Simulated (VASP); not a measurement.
# Nb2N in VASP: further runs

Nb2N is run at these levels: PBE+D3(BJ); tasks: single point.

Everything below comes from runs of VASP 6.6.1. Logs are shortened: lines on timing, memory, paths and dates and some standing lists are left out, and cuts for length are marked.

## 1. The cell of the first run

The cell holds a slab with vacuum, 3 atoms: a = 3.053 Å, b = 3.053 Å, c = 30.000 Å, α = 90.00°, β = 90.00°, γ = 120.00°.

## 2. Single point, PBE+D3(BJ)

Input file INCAR:

```
SYSTEM = Nb2N
ALGO = Normal ; DIPOL = 0.5 0.5 0.500
EDIFF = 1E-6 ; ENCUT = 520
GGA = PE ; GGA_COMPAT = .FALSE.
IDIPOL = 3 ; ISIF = 2
ISMEAR = 0 ; IVDW = 12
LASPH = .TRUE. ; LCHARG = .TRUE.
LDIPOL = .TRUE. ; LELF = .TRUE.
LREAL = .FALSE. ; LVACPOTAV = .TRUE.
LVHAR = .TRUE. ; LWAVE = .FALSE.
NBANDS = 22 ; NELM = 120
NELMDL = -8 ; PREC = Accurate
SIGMA = 0.1
```

Input file KPOINTS:

```
k-points
0
G
  15 15 1
  0 0 0
```

Input file POSCAR:

```
Nb2N
1.0
    3.0530000000      0.0000000000      0.0000000000
   -1.5265000000      2.6439755578      0.0000000000
    0.0000000000      0.0000000000     30.0000000000
Nb N
2 1
Direct
    0.3333333333      0.6666666667      0.5377333333
    0.6666666667      0.3333333333      0.4622666667
    0.0000000000      0.0000000000      0.5000000000
```

Potentials or basis: VASP PAW PBE potentials, release 64 (Nb_sv, N).

Started as:

```console
$ cat potpaw_PBE.64/Nb_sv/POTCAR potpaw_PBE.64/N/POTCAR > POTCAR
$ mpirun -np 1 vasp_std > vasp.out
```

OUTCAR:

```text
SYSTEM = Nb2N
   EDIFF = 1E-6
   ENCUT = 520
   GGA = PE
   ISIF = 2
   ISMEAR = 0
   IVDW = 12
   LASPH = .TRUE.
   LREAL = .FALSE.
   NELM = 120
   NELMDL = -8
   PREC = Accurate
 IVDW          = 12

 ion  position               nearest neighbor table
   1  0.333  0.667  0.538-   3 2.09   3 2.09   3 2.09   2 2.87   2 2.87   2 2.87
   2  0.667  0.333  0.462-   3 2.09   3 2.09   3 2.09   1 2.87   1 2.87   1 2.87
   3  0.000  0.000  0.500-   1 2.09   2 2.09   2 2.09   1 2.09   2 2.09   1 2.09

  LATTYP: Found a hexagonal cell.
 ALAT       =     3.0530000000
 C/A-ratio  =     9.8264002620

  Lattice vectors:

 A1 = (   3.0530000000,   0.0000000000,   0.0000000000)
 A2 = (  -1.5265000000,   2.6439755578,   0.0000000000)
 A3 = (   0.0000000000,   0.0000000000,  30.0000000000)

Analysis of symmetry for initial positions (statically):
=====================================================================
 Subroutine PRICEL returns:
 Original cell was already a primitive cell.

 Routine SETGRP: Setting up the symmetry group for a
 hexagonal supercell.

 Subroutine GETGRP returns: Found 12 space group operations
 (whereof 12 operations were pure point group operations)
 out of a pool of 24 trial point group operations.

The static configuration has the point symmetry D_3d.

Analysis of symmetry for dynamics (positions and initial velocities):
=====================================================================
 Subroutine PRICEL returns:
 Original cell was already a primitive cell.

 Routine SETGRP: Setting up the symmetry group for a
 hexagonal supercell.

 Subroutine GETGRP returns: Found 12 space group operations
 (whereof 12 operations were pure point group operations)
 out of a pool of 24 trial point group operations.

The dynamic configuration has the point symmetry D_3d.

 Subroutine INISYM returns: Found 12 space group operations
 (whereof 12 operations are pure point group operations),
 and found     1 'primitive' translations

----------------------------------------------------------------------------------------

                                     Primitive cell

  volume of cell :     242.1617

[... 86 lines left out ...]
   LSORBIT =      F    spin-orbit coupling
   LASPH  =      T    aspherical Exc in radial PAW
   ENCUT  =  520.0 eV  38.22 Ry    6.18 a.u.   5.68  5.68 55.78*2*pi/ulx,y,z
   NELM   =    120;   NELMIN=  2; NELMDL= -8     # of ELM steps
   EDIFF  = 0.1E-05   stopping-criterion for ELM
   LREAL  =      F    real-space projection
   EDIFFG = 0.1E-04   stopping-criterion for IOM
   NSW    =      0    number of steps for IOM
   IBRION =     -1    ionic relax: 0-MD 1-quasi-New 2-CG
   NFREE  =      0    steps in history (QN), initial steepest desc. (CG)
   ISIF   =      2    stress and relaxation
   ISYM   =      2    0-nonsym 1-usesym 2-fastsym
   POTIM  = 0.5000    time-step for ionic-motion
   TEBEG  =    0.0;   TEEND  =   0.0 temperature during run
   PSTRESS=    0.0 pullay stress
   NELECT =      31.0000    total number of electrons
   NUPDOWN=      -1.0000    fix difference up-down
   EMIN   =  10.00;   EMAX   =-10.00  energy-range for DOS
   EFERMI =   0.00;   METHOD = LEGACY
   ISMEAR =     0;   SIGMA  =   0.10  broadening in eV -4-tet -1-fermi 0-gaus
   EFERMI_NEDOS =   21; number of points for ismear=-14 and -15
   IALGO  =     38    algorithm
   IMIX   =      4    mixing-type and parameters
     AMIX     =   0.40;   BMIX     =  1.00
     AMIX_MAG =   1.60;   BMIX_MAG =  1.00
  volume/ion in A,a.u.               =      80.72       544.73
  Fermi-wavevector in a.u.,A,eV,Ry     =   0.825075  1.559166  9.262155  0.680749
  Thomas-Fermi vector in A             =   1.936871
   LORBIT       =      0    0 simple, 1 ext, 2 COOP (PROOUT), +10 PAW based schemes
   GGA     = PE    functional components
   LHFCALC =     F    Hartree Fock is set to
   AEXX    =    0.0000 exact exchange contribution
   IVDW    =    12    specifies the selected vdW correction
   LEPSILON=     F    determine dielectric tensor
   LRPA    =     F    only Hartree local field effects (RPA)
 non-spin polarized calculation
 Gauss-broadening in eV      SIGMA  =   0.10
  energy-cutoff  :      520.00
  volume of cell :      242.16
 maximum number of plane-waves:      6556
 NGX is ok and might be reduce to    24
   NGX = 11   NGY = 11   NGZ =111

 number of electron      30.9999999 magnetization

 dipolmoment           0.000000      0.000000      0.000000 electrons x Angstroem

 Free energy of the ion-electron system (eV)
  ---------------------------------------------------
  ext. energy  EPLUGINS =         0.00000000
  ---------------------------------------------------
  free energy    TOTEN  =       -28.42856775 eV

  energy without entropy =      -28.41938408  energy(sigma->0) =      -28.42397592

 E-fermi :  -1.8003     XC(G=0):  -2.7716

 val. band max:       -1.8041499853   @ k =   0.2667   0.1333   0.0000
 cond. band min:      -1.7124768193   @ k =   0.2667   0.2000   0.0000
 fundamental gap:      0.0916731660
 Fermi energy:        -1.8002831514

 k-point     1 :       0.0000    0.0000    0.0000
  band No.  band energies     occupation
      1     -57.3295      2.00000
      2     -57.1507      2.00000
      3     -34.0806      2.00000
      4     -33.0558      2.00000
      5     -32.9683      2.00000
      6     -32.9683      2.00000
[... 589 lines left out ...]
     21       3.0200      0.00000
     22       3.4242      0.00000

 [... further k-points ...]

------------------------ aborting loop because EDIFF is reached ----------------------------------------

 Edisp (eV)   -1.00216

 E8    (eV) :    -0.4803

  FORCE on cell =-STRESS in cart. coord.  units (eV):
  Direction    XX          YY          ZZ          XY          YZ          ZX
  --------------------------------------------------------------------------------------
  -------------------------------------------------------------------------------------
  Total       3.45906     3.45906     1.43376     0.00000     0.00000     0.00000
  in kB      22.88564    22.88564     9.48595     0.00000     0.00000     0.00000
  external pressure =       18.42 kB  Pullay stress =        0.00 kB

 VOLUME and BASIS-vectors are now :
 -----------------------------------------------------------------------------
  energy-cutoff  :      520.00
  volume of cell :      242.16
      direct lattice vectors                 reciprocal lattice vectors
     3.053000000  0.000000000  0.000000000     0.327546675  0.189109161  0.000000000
    -1.526500000  2.643975558  0.000000000     0.000000000  0.378218322  0.000000000
     0.000000000  0.000000000 30.000000000     0.000000000  0.000000000  0.033333333

 POSITION                                       TOTAL-FORCE (eV/Angst)
 -----------------------------------------------------------------------------------
     -0.00000      1.76265     16.13200         0.000000     -0.000000      0.651981
      1.52650      0.88133     13.86800        -0.000000      0.000000     -0.651981
      0.00000      0.00000     15.00000        -0.000000      0.000000      0.000000
 -----------------------------------------------------------------------------------
    total drift:                               -0.000000      0.000000     -0.000000

  FREE ENERGIE OF THE ION-ELECTRON SYSTEM (eV)
  ---------------------------------------------------
  free  energy   TOTEN  =       -29.4307303327 eV

  energy  without entropy=      -29.4215466670  energy(sigma->0) =      -29.42613850

 vacuum level on the upper side and lower side of the slab         2.892         2.892
```

stdout:

```text
POSCAR found type information on POSCAR NbN
 POSCAR found :  2 types and       3 ions
 scaLAPACK will be used
 LDA part: xc-table for (Slater+PW92), standard interpolation
 POSCAR, INCAR and KPOINTS ok, starting setup
 FFT: planning ... GRIDC
 FFT: planning ... GRID_SOFT
 FFT: planning ... GRID
 WAVECAR not read
 entering main loop
 -----------------------------------------------------------------------------
|                                                                             |
|           W    W    AA    RRRRR   N    N  II  N    N   GGGG   !!!           |
|           W    W   A  A   R    R  NN   N  II  NN   N  G    G  !!!           |
|           W    W  A    A  R    R  N N  N  II  N N  N  G       !!!           |
|           W WW W  AAAAAA  RRRRR   N  N N  II  N  N N  G  GGG   !            |
|           WW  WW  A    A  R   R   N   NN  II  N   NN  G    G                |
|           W    W  A    A  R    R  N    N  II  N    N   GGGG   !!!           |
|                                                                             |
|     Did not find any points to average over, which means that no vacuum     |
|     field-free region was found. Please increase the size of  your cell     |
|     in the dimension of the dipole correction to obtain accurate            |
|     workfunction values.                                                    |
|                                                                             |
 -----------------------------------------------------------------------------
```

Run time: 8.6 min. Hardware: 1 thread of Intel Xeon 8259CL, shared host; peak memory 0.42 GiB.

What came out:

```yaml
Free_energy: -29.4307 eV
Largest_force: 0.652 eV/Å
Band_gap_on_the_k_mesh: zero (an odd number of electrons rules out a gap without spin polarisation)
Dispersion_energy_per_atom: -0.334 eV
```

Forces on the atoms (eV/Å):
```
Nb   0.000  0.000  0.652
Nb   0.000  0.000 -0.652
N    0.000  0.000  0.000
```

## 3. Single point, PBE+D3(BJ)

Input file INCAR:

```
SYSTEM = Nb2N
PREC = Accurate
ENCUT = 520
EDIFF = 1E-6
ISMEAR = 0
SIGMA = 0.1
LREAL = .False.
LASPH = .True.
NELM = 120
ALGO = Normal
ISIF = 2
LWAVE = .False.
LCHARG = .True.
LDIPOL = .True.
IDIPOL = 3
DIPOL = 0.5 0.5 0.500
GGA = PE
IVDW = 12
LELF = .True.
LVHAR = .True.
LVACPOTAV = .True.
NBANDS = 22
GGA_COMPAT = .False.
NELMDL = -8
```

Input file KPOINTS:

```
regular mesh
0
Gamma
  15 15 1
  0 0 0
```

Input file POSCAR:

```
Nb2N
1.0
    3.0530000000      0.0000000000      0.0000000000
   -1.5265000000      2.6439755578      0.0000000000
    0.0000000000      0.0000000000     30.0000000000
Nb N
2 1
Direct
    0.3333333333      0.6666666667      0.5397000000
    0.6666666667      0.3333333333      0.4603000000
    0.0000000000      0.0000000000      0.5000000000
```

Potentials or basis: VASP PAW PBE potentials, release 64 (Nb_sv, N).

Started as:

```console
$ cat potpaw_PBE.64/Nb_sv/POTCAR potpaw_PBE.64/N/POTCAR > POTCAR
$ mpirun -np 1 vasp_std > vasp.out
```

Run time: 7.4 min. Hardware: 1 thread of Intel Xeon 8259CL, shared host; peak memory 0.42 GiB.

The run converged. Its results:

```yaml
Free_energy: -29.4374 eV
Largest_force: 0.408 eV/Å
Band_gap_on_the_k_mesh: zero (an odd number of electrons rules out a gap without spin polarisation)
Dispersion_energy_per_atom: -0.331 eV
```

Forces in eV/Å, atoms in the order of the input:
```
Nb   0.000  0.000 -0.408
Nb   0.000  0.000  0.408
N    0.000  0.000  0.000
```

Levels at points of the mesh, in eV from the Fermi level:
```tsv
k point	band 11	band 12	band 13	band 14	band 15	band 16	band 17	band 18	band 19	band 20
(0.00, 0.00, 0.00)	-6.15	-6.15	-1.97	-0.90	-0.67	-0.67	-0.63	1.07	1.07	1.30
```

## 4. Single point, PBE+D3(BJ)

This run uses another cell than the first one.

Input file INCAR:

```
  ALGO = Normal
  DIPOL = 0.5 0.5 0.500
  EDIFF = 1E-6
  ENCUT = 520
  GGA = PE
  GGA_COMPAT = F
  IDIPOL = 3
  ISIF = 2
  ISMEAR = 0
  IVDW = 12
  LASPH = T
  LCHARG = F
  LDIPOL = T
  LREAL = F
  LWAVE = F
  NBANDS = 22
  NELM = 120
  NELMDL = -8
  PREC = Accurate
  SIGMA = 0.1
```

Input file KPOINTS:

```
k-points
0
Gamma
  15 15 1
```

Input file POSCAR:

```
Nb2N
1.0
    3.1150000000      0.0000000000      0.0000000000
   -1.5575000000      2.6976691328      0.0000000000
    0.0000000000      0.0000000000     30.0000000000
Nb N
2 1
Direct
    0.3333333333      0.6666666667      0.5348000000
    0.6666666667      0.3333333333      0.4652000000
    0.0000000000      0.0000000000      0.5000000000
```

Started as:

```console
$ cat potpaw_PBE.64/Nb_sv/POTCAR potpaw_PBE.64/N/POTCAR > POTCAR
$ mpirun -np 1 vasp_std > vasp.out
```

Run time: 8 min. Hardware: 1 thread of Intel Xeon 8259CL, shared host; peak memory 0.43 GiB.

The run converged. Its results:

```
Free energy                : -29.2985 eV
Largest force              : 2.270 eV/Å
Band gap on the k mesh     : zero (an odd number of electrons rules out a gap without spin polarisation)
Dispersion energy per atom : -0.325 eV
```

Forces on the atoms (eV/Å):
```
Nb   0.000  0.000  2.270
Nb   0.000  0.000 -2.270
N    0.000  0.000  0.000
```

Levels at points of the mesh, in eV from the Fermi level:
| k point | band 11 | band 12 | band 13 | band 14 | band 15 | band 16 | band 17 | band 18 | band 19 | band 20 |
| --- | --- | --- | --- | --- | --- | --- | --- | --- | --- | --- |
| (0.00, 0.00, 0.00) | -7.12 | -7.12 | -1.48 | -1.27 | -1.27 | -0.64 | -0.06 | 1.20 | 1.20 | 1.68 |

(Part 1 of 2 ends here.)
